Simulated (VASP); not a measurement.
Write the native input for VASP 6.6.1 that does the following.

* Task: single point
* Functional: PBE
* Potentials or basis: VASP PAW PBE potentials, release 64 (Nd_3, Be, Cl), 4f in core
* Cutoff: 600 eV
* k mesh: 4 × 4 × 4
* Occupations: gaussian, width 0.1 eV
* Spin: no spin polarisation
* Dipole correction: no
* Mended: yes
* Further INCAR settings: ALGO = Normal; EDIFF = 1e-06; NBANDS = 29

The structure of Nd3BeCl lies in POSCAR:

```
Nd3BeCl
1.0
    5.6524805184      0.0000000000      0.0000000000
    0.0000000000      5.6524805184      0.0000000000
    0.0000000000      0.0000000000      5.5291841019
Nd Be Cl
3 1 1
Direct
    0.5000000000      0.0000000000      0.5000000000
    0.0000000000      0.5000000000      0.5000000000
    0.5000000000      0.5000000000      0.0000000000
    0.5000000000      0.5000000000      0.5000000000
    0.0000000000      0.0000000000      0.5000000000
```

The cell was built from a structure type or drawn by symmetry, and may not be a known phase.

These files were run (other wordings do the same):

INCAR

```
SYSTEM = Nd3BeCl
  PREC = Accurate
  ENCUT = 600
  EDIFF = 1E-6
  ISMEAR = 0
  SIGMA = 0.1
  LREAL = .False.
  LASPH = .True.
  NELM = 200
  ALGO = Normal
  ISIF = 2
  LWAVE = .False.
  LCHARG = .True.
  GGA = PE
  LELF = .True.
  LVHAR = .True.
  NBANDS = 29
  GGA_COMPAT = .False.
  LMAXMIX = 6
```

KPOINTS

```
Automatic mesh
0
Gamma
  4 4 4
  0 0 0
```

Potentials or basis: VASP PAW PBE potentials, release 64 (Nd_3, Be, Cl), 4f in core.

The run is started by

```sh
$ cat potpaw_PBE.64/Nd_3/POTCAR potpaw_PBE.64/Be/POTCAR potpaw_PBE.64/Cl/POTCAR > POTCAR
$ mpirun -np 1 vasp_std > vasp.out
```

Results of the run:

```
Pressure               : 0.2 GPa
Band gap on the k mesh : zero (bands 21 and 22 overlap by 0.78 eV)
```

Caveat: spin-orbit coupling is left out, which moves the levels of the heavy elements; the 4f electrons are frozen in the core, so they carry no moment and show no levels; the run has no spin polarisation.

Wall time 48 s on 1 thread of Intel(R) Xeon(R) 6975P-C (Granite Rapids), with other jobs on the host, peak memory 0.38 GiB.
